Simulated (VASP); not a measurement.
# SiO2 (P1) in VASP: further runs

Runs on SiO2. Level: LDA. Tasks: single point.

Program: VASP 6.6.1. These are calculated values, not measurements. Logs are shortened: lines on timing, memory, paths and dates and some standing lists are left out, and cuts for length are marked.

### 1 The cell of the first run

The typed cell holds 6 atoms: a = 5.037 Å, b = 5.059 Å, c = 5.019 Å, α = 122.77°, β = 119.94°, γ = 87.83°.

### 2 Single point, LDA

Contents of INCAR:

```
  PREC = Accurate
  ENCUT = 600
  EDIFF = 1E-6
  ISMEAR = 0
  SIGMA = 0.05
  LREAL = False
  LASPH = True
  NELM = 120
  ALGO = Normal
  ISIF = 2
  LWAVE = False
  LCHARG = True
  LELF = True
  LVHAR = True
  NBANDS = 25
  GGA_COMPAT = False
```

Contents of KPOINTS:

```
Automatic mesh
0
Gamma
  6 6 6
```

Contents of POSCAR:

```
SiO2
1.0
   -2.4134389101      2.5253887515      3.6286691509
    2.4340304154     -2.5277290999      3.6441671753
    2.3930448121      2.5073350019     -3.6302508275
Si O
2 4
Direct
   -0.0003779744     -0.0019835064     -0.0015214472
    0.7453182602      0.2488999670      0.4974556573
    0.9723376630      0.6282068567      0.8506671579
    0.3775487485      0.2234861833      0.3498880748
    0.7785991254      0.1218760877      0.1485705933
    0.8765741773      0.0295144117      0.6549399639
```

Potentials or basis: VASP PAW LDA potentials, release 64 (Si, O).

Command:

```bash
> cat potpaw_LDA.64/Si/POTCAR potpaw_LDA.64/O/POTCAR > POTCAR
> mpirun -np 1 vasp_std > vasp.out
```

OUTCAR:

```text
PREC = Accurate
   ENCUT = 600
   EDIFF = 1E-6
   ISMEAR = 0
   LREAL = False
   LASPH = True
   NELM = 120
   ISIF = 2

 ion  position               nearest neighbor table
   1  1.000  0.998  0.998-   5 1.57   3 1.58   6 1.61   4 1.63   2 3.03   2 3.03   2 3.09   2 3.11

   2  0.745  0.249  0.497-   4 1.59   5 1.60   3 1.61   6 1.63   1 3.03   1 3.03   1 3.09   1 3.11

   3  0.972  0.628  0.851-   1 1.58   2 1.61
   4  0.378  0.223  0.350-   2 1.59   1 1.63
   5  0.779  0.122  0.149-   1 1.57   2 1.60
   6  0.877  0.030  0.655-   1 1.61   2 1.63

  LATTYP: Found a triclinic cell.
 ALAT       =     8.7295115152
 B/A-ratio  =     0.5765231324
 C/A-ratio  =     0.5529677532
 COS(alpha) =     0.0082779666
 COS(beta)  =     0.2812616308
 COS(gamma) =     0.8668036800

  Lattice vectors:

 A1 = (  -2.4338330081,   7.5581125049,   3.6270874743)
 A2 = (  -0.0203940980,   5.0327237534,  -0.0015816766)
 A3 = (  -4.8270752275,   0.0203940980,  -0.0139163478)

Analysis of symmetry for initial positions (statically):
=====================================================================
 Subroutine PRICEL returns:
 Original cell was already a primitive cell.

 Routine SETGRP: Setting up the symmetry group for a
 triclinic supercell.

 Subroutine GETGRP returns: Found  1 space group operations
 (whereof  1 operations were pure point group operations)
 out of a pool of  2 trial point group operations.

The static configuration has the point symmetry C_1 .

Analysis of symmetry for dynamics (positions and initial velocities):
=====================================================================
 Subroutine PRICEL returns:
 Original cell was already a primitive cell.

 Routine SETGRP: Setting up the symmetry group for a
 triclinic supercell.

 Subroutine GETGRP returns: Found  1 space group operations
 (whereof  1 operations were pure point group operations)
 out of a pool of  2 trial point group operations.

The dynamic configuration has the point symmetry C_1 .

 Subroutine INISYM returns: Found  1 space group operations
 (whereof  1 operations are pure point group operations),
 and found     1 'primitive' translations

----------------------------------------------------------------------------------------

                                     Primitive cell

  volume of cell :      88.3385

  direct lattice vectors                    reciprocal lattice vectors
    -2.413438910  2.525388751  3.628669151     0.000443100  0.198744589  0.137560638
     2.434030415 -2.527729100  3.644167175     0.206773790  0.000880938  0.136912785
     2.393044812  2.507335002 -3.630250827     0.208009351  0.199542312 -0.000524723

  length of vectors
     5.036816011  5.059038730  5.019174569     0.241707545  0.247994530  0.288245208

  position of ions in fractional coordinates (direct lattice)
     0.999622026  0.998016494  0.998478553
     0.745318260  0.248899967  0.497455657
     0.972337663  0.628206857  0.850667158
     0.377548748  0.223486183  0.349888075
     0.778599125  0.121876088  0.148570593
     0.876574177  0.029514412  0.654939964

  ion indices of the primitive-cell ions
   primitive index   ion index
                 1           1
                 2           2
                 3           3
                 4           4
                 5           5
                 6           6

----------------------------------------------------------------------------------------

 KPOINTS: Automatic mesh

Automatic generation of k-mesh.
 Grid dimensions read from file:
 generate k-points for:    6    6    6

 Generating k-lattice:

  Cartesian coordinates                     Fractional coordinates (reciprocal lattice)
     0.000073850  0.033124098  0.022926773     0.166666667  0.000000000  0.000000000
     0.034462298  0.000146823  0.022818798     0.000000000  0.166666667 -0.000000000
     0.034668225  0.033257052 -0.000087454    -0.000000000  0.000000000  0.166666667

  Length of vectors
     0.040284591  0.041332422  0.048040868

  Shift w.r.t. Gamma in fractional coordinates (k-lattice)
     0.000000000  0.000000000  0.000000000

 Subroutine IBZKPT returns following result:
 ===========================================

 Found    112 irreducible k-points:

 Following reciprocal coordinates:
            Coordinates               Weight
  0.000000  0.000000  0.000000      1.000000
  0.166667  0.000000  0.000000      2.000000
  0.333333  0.000000  0.000000      2.000000
  0.500000 -0.000000  0.000000      1.000000
 -0.000000  0.166667  0.000000      2.000000
  0.166667  0.166667  0.000000      2.000000
[... 16 lines left out ...]
  0.333333  0.000000  0.166667      2.000000
  0.500000  0.000000  0.166667      2.000000
 [... further k-points ...]
   k-points           NKPTS =    112   k-points in BZ     NKDIM =    112   number of bands    NBANDS=     25
   number of dos      NEDOS =    301   number of ions     NIONS =      6
   total plane-waves  NPLWV =  64000
   dimension x,y,z NGX =    40 NGY =   40 NGZ =   40
   dimension x,y,z NGXF=    80 NGYF=   80 NGZF=   80
   ions per type =               2   4
   NGX,Y,Z   is equivalent  to a cutoff of  13.20, 13.14, 13.25 a.u.
   NGXF,Y,Z  is equivalent  to a cutoff of  26.40, 26.29, 26.50 a.u.
 SYSTEM =  unknown system
   PREC   = accura    normal or accurate (medium, high low for compatibility)
   ISTART =      0    job   : 0-new  1-cont  2-samecut
   ICHARG =      2    charge: 1-file 2-atom 10-const
   ISPIN  =      1    spin polarized calculation?
   LNONCOLLINEAR =      F non collinear calculations
   LSORBIT =      F    spin-orbit coupling
   LASPH  =      T    aspherical Exc in radial PAW
   ENCUT  =  600.0 eV  44.10 Ry    6.64 a.u.  10.06 10.10 10.02*2*pi/ulx,y,z
   NELM   =    120;   NELMIN=  2; NELMDL= -5     # of ELM steps
   EDIFF  = 0.1E-05   stopping-criterion for ELM
   LREAL  =      F    real-space projection
   EDIFFG = 0.1E-04   stopping-criterion for IOM
   NSW    =      0    number of steps for IOM
   IBRION =     -1    ionic relax: 0-MD 1-quasi-New 2-CG
   NFREE  =      0    steps in history (QN), initial steepest desc. (CG)
   ISIF   =      2    stress and relaxation
   ISYM   =      2    0-nonsym 1-usesym 2-fastsym
   POTIM  = 0.5000    time-step for ionic-motion
   TEBEG  =    0.0;   TEEND  =   0.0 temperature during run
   PSTRESS=    0.0 pullay stress
   NELECT =      32.0000    total number of electrons
   NUPDOWN=      -1.0000    fix difference up-down
   EMIN   =  10.00;   EMAX   =-10.00  energy-range for DOS
   EFERMI =   0.00;   METHOD = LEGACY
   ISMEAR =     0;   SIGMA  =   0.05  broadening in eV -4-tet -1-fermi 0-gaus
   EFERMI_NEDOS =   21; number of points for ismear=-14 and -15
   IALGO  =     38    algorithm
   IMIX   =      4    mixing-type and parameters
     AMIX     =   0.40;   BMIX     =  1.00
     AMIX_MAG =   1.60;   BMIX_MAG =  1.00
  volume/ion in A,a.u.               =      14.72        99.36
  Fermi-wavevector in a.u.,A,eV,Ry     =   1.167011  2.205330 18.529965  1.361914
  Thomas-Fermi vector in A             =   2.303516
   LORBIT       =      0    0 simple, 1 ext, 2 COOP (PROOUT), +10 PAW based schemes
   GGA     = CA    functional components
   LHFCALC =     F    Hartree Fock is set to
   AEXX    =    0.0000 exact exchange contribution
   IVDW    =     0    specifies the selected vdW correction
   LEPSILON=     F    determine dielectric tensor
   LRPA    =     F    only Hartree local field effects (RPA)
 non-spin polarized calculation
 Gauss-broadening in eV      SIGMA  =   0.05
  energy-cutoff  :      600.00
  volume of cell :       88.34
 maximum number of plane-waves:      2974
   NGX = 21   NGY = 21   NGZ = 21

 number of electron      31.9999997 magnetization

 Free energy of the ion-electron system (eV)
  ---------------------------------------------------
  ext. energy  EPLUGINS =         0.00000000
  ---------------------------------------------------
  free energy    TOTEN  =       -51.80824605 eV

  energy without entropy =      -51.80824605  energy(sigma->0) =      -51.80824605

 E-fermi :  -0.2564     XC(G=0):  -8.8019

 val. band max:       -0.5338076000   @ k =   0.0000   0.0000   0.0000
 cond. band min:       5.1699705319   @ k =   0.0000   0.0000   0.0000
 fundamental gap:      5.7037781319
 Fermi energy:        -0.2564331804

 k-point     1 :       0.0000    0.0000    0.0000
  band No.  band energies     occupation
      1     -19.6511      2.00000
      2     -17.5460      2.00000
      3     -17.4082      2.00000
      4     -17.2706      2.00000
      5      -9.8902      2.00000
      6      -6.2499      2.00000
[... 17 lines left out ...]
     24      12.1578      0.00000
     25      12.6514      0.00000

 k-point     2 :       0.1667    0.0000    0.0000
  band No.  band energies     occupation
      1     -19.5713      2.00000
      2     -17.5729      2.00000
      3     -17.5261      2.00000
      4     -17.2809      2.00000
      5      -9.6727      2.00000
      6      -6.2540      2.00000
[... 17 lines left out ...]
     24      12.1543      0.00000
     25      12.5526      0.00000

 k-point     3 :       0.3333    0.0000    0.0000
  band No.  band energies     occupation
      1     -19.3736      2.00000
      2     -17.8748      2.00000
      3     -17.5530      2.00000
      4     -17.2936      2.00000
      5      -9.1856      2.00000
      6      -6.4390      2.00000
[... 17 lines left out ...]
     24      11.8897      0.00000
     25      13.0071      0.00000

 k-point     4 :       0.5000   -0.0000    0.0000
  band No.  band energies     occupation
      1     -19.2397      2.00000
      2     -18.0672      2.00000
      3     -17.5577      2.00000
      4     -17.2992      2.00000
      5      -8.8973      2.00000
      6      -6.5857      2.00000
[... 17 lines left out ...]
     24      12.3201      0.00000
     25      12.8393      0.00000
[... 477 lines left out ...]
 k-point    22 :       0.1667    0.0000    0.1667
  band No.  band energies     occupation
      1     -19.3676      2.00000
      2     -17.8748      2.00000
      3     -17.5342      2.00000
      4     -17.3214      2.00000
      5      -9.1742      2.00000
      6      -6.6221      2.00000
[... 17 lines left out ...]
     24      11.4994      0.00000
     25      12.6944      0.00000

 k-point    23 :       0.3333    0.0000    0.1667
  band No.  band energies     occupation
      1     -19.1724      2.00000
      2     -18.1488      2.00000
      3     -17.5504      2.00000
      4     -17.3193      2.00000
      5      -8.7416      2.00000
      6      -6.8641      2.00000
[... 17 lines left out ...]
     24      12.0292      0.00000
     25      13.0321      0.00000

 k-point    24 :       0.5000    0.0000    0.1667
  band No.  band energies     occupation
      1     -19.2153      2.00000
      2     -18.1086      2.00000
      3     -17.5380      2.00000
      4     -17.3086      2.00000
      5      -8.8493      2.00000
      6      -6.7752      2.00000
[... 17 lines left out ...]
     24      12.3426      0.00000
     25      12.9888      0.00000

 [... further k-points ...]
[... 5 lines left out ...]
  --------------------------------------------------------------------------------------
  -------------------------------------------------------------------------------------
  Total        3.2158468     -1.7365104      0.8588506     -0.8960676      0.4886859     -0.7074403
  in kB       58.3251660    -31.4947383     15.5768009    -16.2517967      8.8631976    -12.8307017
  external PRESSURE =      14.1357429 kB  Pullay stress =       0.0000000 kB

 VOLUME and BASIS-vectors are now :
 -----------------------------------------------------------------------------
  energy-cutoff  :      600.00
  volume of cell :       88.34
      direct lattice vectors                 reciprocal lattice vectors
    -2.413438910  2.525388751  3.628669151     0.000443100  0.198744589  0.137560638
     2.434030415 -2.527729100  3.644167175     0.206773790  0.000880938  0.136912785
     2.393044812  2.507335002 -3.630250827     0.208009351  0.199542312 -0.000524723

 POSITION                                       TOTAL-FORCE (eV/Angst)
 -----------------------------------------------------------------------------------
      2.40608      2.50524      3.63951         0.055550      0.216438      1.701798
     -0.00252      2.50035      1.80566        -0.177103      0.950920     -0.313092
      1.21808      3.00050      2.72945        -0.921118      0.246534     -0.538528
      0.47008      1.26583      0.91424        -0.024497     -0.692618     -0.499714
     -1.22692      2.03071      2.73007         1.024738     -0.311063     -0.686574
     -0.47642      3.78124      0.91076         0.042429     -0.410211      0.336110
 -----------------------------------------------------------------------------------
    total drift:                               -0.000079      0.000443      0.000177

  FREE ENERGIE OF THE ION-ELECTRON SYSTEM (eV)
  ---------------------------------------------------
  free  energy   TOTEN  =       -51.8082460515 eV

  energy  without entropy=      -51.8082460515  energy(sigma->0) =      -51.80824605
```

Wall time 7.3 min (1 thread of Oxide Virtual Turin-like, shared host); peak memory 0.31 GiB.

Results:

* Free energy: -51.8082 eV
* Pressure: 1.4 GPa
* Largest force: 1.716 eV/Å
* Band gap on the k mesh: 5.70 eV

Forces on the atoms (eV/Å):
```
Si   0.056  0.216  1.702
Si  -0.177  0.951 -0.313
O   -0.921  0.247 -0.539
O   -0.024 -0.693 -0.500
O    1.025 -0.311 -0.687
O    0.042 -0.410  0.336
```

Caveat: the stress differs along the axes, from -3 to 6 GPa; forces of over 1 eV/Å act on the atoms, so gaps and moduli don't describe the material at rest. A k mesh can miss the band edges.

### 3 Single point, LDA

Contents of INCAR:

```
  ALGO = Normal
  EDIFF = 1E-6
  ENCUT = 600
  GGA = CA
  GGA_COMPAT = F
  ISIF = 2
  ISMEAR = 0
  LASPH = T
  LCHARG = F
  LREAL = F
  LWAVE = F
  NBANDS = 25
  NELM = 120
  PREC = Accurate
  SIGMA = 0.05
```

Contents of KPOINTS:

```
k-points
0
Gamma
  6 6 6
```

Contents of POSCAR:

```
SiO2
1.0
   -2.4621772504      2.4640057222      3.6412744383
    2.4646349433     -2.4640259111      3.6429137359
    2.4615383912      2.4634085893     -3.6412920292
Si O
2 4
Direct
    0.0000077162     -0.0000126443     -0.0000248080
    0.7499748152      0.2499977205      0.5000244119
    0.9739108700      0.6250178992      0.8489221512
    0.3749889869      0.2238716709      0.3494754736
    0.7755265655      0.1249869178      0.1505102249
    0.8755910462      0.0261384360      0.6510925464
```

Potentials or basis: VASP PAW LDA potentials, release 64 (Si, O).

Command:

```bash
> cat potpaw_LDA.64/Si/POTCAR potpaw_LDA.64/O/POTCAR > POTCAR
> mpirun -np 1 vasp_std > vasp.out
```

Run time: 7.5 min. Hardware: 1 thread of Oxide Virtual Turin-like, shared host; peak memory 0.32 GiB.

The run converged. Its results:

* Free energy: -51.8935 eV
* Pressure: 0.3 GPa
* Largest force: 0.021 eV/Å
* Band gap on the k mesh: 5.76 eV

Forces in eV/Å, atoms in the order of the input:
```
Si   0.000  0.000  0.000
Si   0.000  0.000  0.001
O    0.000  0.021  0.000
O    0.021  0.000  0.000
O    0.000 -0.021  0.000
O   -0.021  0.000 -0.001
```

Levels at points of the mesh, in eV from the valence-band top:
```tsv
k point	band 12	band 13	band 14	band 15	band 16	band 17	band 18	band 19	band 20	band 21
(0.00, 0.00, 0.00)	-1.63	-1.57	-0.70	0.00	0.00	5.76	8.60	10.56	10.57	10.70
(0.50, 0.00, 0.00)	-1.65	-1.52	-0.79	-0.48	-0.15	8.16	8.74	9.50	10.08	10.69
(0.00, 0.50, 0.00)	-1.65	-1.52	-0.79	-0.48	-0.15	8.16	8.74	9.50	10.09	10.70
(0.50, 0.50, 0.00)	-2.12	-0.99	-0.99	-0.33	-0.33	8.97	8.97	10.09	10.09	11.00
(0.00, 0.00, 0.50)	-2.12	-0.99	-0.99	-0.33	-0.33	8.97	8.97	10.09	10.09	11.00
(0.50, 0.00, 0.50)	-1.65	-1.52	-0.79	-0.48	-0.14	8.16	8.74	9.49	10.08	10.69
(0.00, 0.50, 0.50)	-1.65	-1.52	-0.79	-0.48	-0.15	8.16	8.74	9.50	10.08	10.69
(0.50, 0.50, 0.50)	-2.13	-1.50	-1.50	-0.32	-0.32	8.73	8.73	10.04	10.04	11.64
```
